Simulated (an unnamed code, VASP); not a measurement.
## One calculation of BP2, two programs

Contents of INCAR:

```
PREC = Accurate ; ENCUT = 600
EDIFF = 1E-6 ; ISMEAR = 0
SIGMA = 0.1 ; LREAL = False
LASPH = True ; NELM = 80
ALGO = Normal ; ISIF = 3
LWAVE = False ; LCHARG = False
GGA = PE ; IBRION = 2
NSW = 100 ; EDIFFG = -0.01
```

File KPOINTS:

```
Automatic mesh
0
Gamma
  12 12 12
```

POSCAR

```
BP2
1.0
   -2.2203349016      2.2203349016      4.0135060846
    2.2203349016     -2.2203349016      4.0135060846
    2.2203349016      2.2203349016     -4.0135060846
B P
2 4
Direct
    0.0000000000      0.0000000000      0.0000000000
    0.7500000000      0.2500000000      0.5000000000
    0.3750000000      0.4093875128      0.5343875128
    0.5906124872      0.1250000000      0.9656124872
    0.8750000000      0.8406124872      0.4656124872
    0.1593875128      0.6250000000      0.0343875128
```

Input for the unnamed code:

```yaml
crystal:
  lattice:
    - [-2.2203349016, 2.2203349016, 4.0135060846]
    - [2.2203349016, -2.2203349016, 4.0135060846]
    - [2.2203349016, 2.2203349016, -4.0135060846]
  atoms:
    - { symbol: B, position: [0.0, 0.0, 0.0] }
    - { symbol: B, position: [0.75, 0.25, 0.5] }
    - { symbol: P, position: [0.375, 0.4093875128, 0.5343875128] }
    - { symbol: P, position: [0.5906124872, 0.125, 0.9656124872] }
    - { symbol: P, position: [0.875, 0.8406124872, 0.4656124872] }
    - { symbol: P, position: [0.1593875128, 0.625, 0.0343875128] }
basis:
  ecutwfc: 420
kpoints:
  mp_grid: { grid: [12, 12, 12] }
hamiltonian:
  xc: pbe
scf:
  occupations: { method: gaussian, width: 0.1 }
output:
  forces: true
  stress: true
  eigenvalues: true
relax:
  adjacent_minimum: "off"
  f_tol: 0.01
  max_steps: 80
  cell: { stress_tol: 0.05 }
```

Alike in both runs: task relaxation of cell and atoms; functional PBE; k mesh 12 × 12 × 12; occupations gaussian, width 0.1 eV; no spin polarisation.

```csv
,VASP,unnamed code
version,VASP 6.6.1,unnamed code
potentials or method,"VASP PAW PBE potentials, release 64 (B, P)","scalar-relativistic, plane waves, PAW"
plane-wave cutoff (eV),600,420
valence electrons in the cell,26,26
```

|  | VASP | unnamed code | unnamed code less VASP |
| --- | --- | --- | --- |
| gap on the k mesh at the Fermi level, each at its own relaxed structure (eV) | none | none | - |
| relaxed volume (Å³/atom) | 13.19 | 13.20 | +0.007 |
| relaxed length of the cell vector where the two differ most in proportion (Å) | 5.085 | 5.088 | +0.0031 |

A gap of «none» marks a metal or a gap that the smearing closes.

Run times:

|  | unnamed code | VASP |
| --- | --- | --- |
| wall time | 94 s | not given |
| run on | 1 thread | 1 core |
| processor | Arm Neoverse V2 | Intel Xeon Platinum 8259CL (Skylake/Cascade Lake) |
| launch command | `dft run input.yaml --threads 1 --pin off --max-ram 2560MiB --backend cpu --events-out ev --progress --plain --runs-dir out` | `mpirun -np 1 vasp_std > vasp.out` |

Each run was timed once on a host shared with other jobs, which can slow it. The unnamed code's time covers its whole relaxation, of 4 steps. The unnamed code was a development build.
